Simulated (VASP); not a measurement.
A run of VASP 6.6.1 is set up as follows.

Contents of INCAR:

```
ALGO     = Normal         # electronic algorithm
EDIFF    = 1E-6           # SCF threshold, eV
ENCUT    = 520            # plane-wave cutoff, eV
GGA      = PE             # functional
ISIF     = 2              # what is computed and relaxed
ISMEAR   = 0              # smearing method
LASPH    = True           # aspherical terms in the spheres
LCHARG   = False          # write CHGCAR
LREAL    = False          # projectors in reciprocal space
LWAVE    = False          # write WAVECAR
NBANDS   = 35             # bands
NELM     = 100            # most SCF steps
PREC     = Accurate       # precision mode
SIGMA    = 0.02           # smearing width, eV
```

The input KPOINTS:

```
k-points
0
Gamma
  8 6 4
```

POSCAR

```
Al2O3
1.0
    3.0540296126     -0.0000030676      0.0000167551
   -0.0000037014      3.5394194448     -0.0000463093
    0.0000388660     -0.0000768834      9.0933827690
Al O
4 6
Direct
    0.2431288556      0.7618181690      0.8716645917
    1.2431462027      0.7618065185      0.3059695924
   -0.2568630308      0.5123018637      0.5888207667
    0.7431497579      0.2589822794      0.0888377488
    0.7431432463      0.7500961347      0.4081619554
    0.7431454402      0.7588170484      0.0888579567
    0.2431362831      0.2866107378      0.5888308946
   -0.2568673118      0.7500942389      0.7694947707
    0.2431335610      0.2580947596      0.9469185699
    0.2431469957      0.2580782502      0.2307431532
```

Potentials or basis: VASP PAW PBE potentials, release 64 (Al, O).

Command:

```bash
$ cat potpaw_PBE.64/Al/POTCAR potpaw_PBE.64/O/POTCAR > POTCAR
$ mpirun -np 1 vasp_std > vasp.out
```

Estimate the band gap on the k mesh.

3.65 eV (least direct gap 4.17 eV).

Estimate the pressure.

-0.1 GPa.

Predict the largest force.

0.030 eV/Å.

Forces on the atoms (eV/Å):
```
Al   0.000  0.004 -0.011
Al   0.000  0.004  0.012
Al   0.000  0.030  0.000
Al   0.000  0.000  0.000
O    0.000 -0.012  0.003
O    0.000 -0.002  0.000
O    0.000 -0.022  0.000
O    0.000 -0.012 -0.003
O    0.000  0.004  0.008
O    0.000  0.005 -0.009
```

A k mesh can miss the band edges. As with any semilocal functional, this PBE gap is likely too small.

Cost: the PBE single point behind this (10 atoms in its input) took 6.1 min (wall time) on one MPI rank of Intel Xeon Platinum 8259CL (Skylake/Cascade Lake). The host was shared with other jobs.
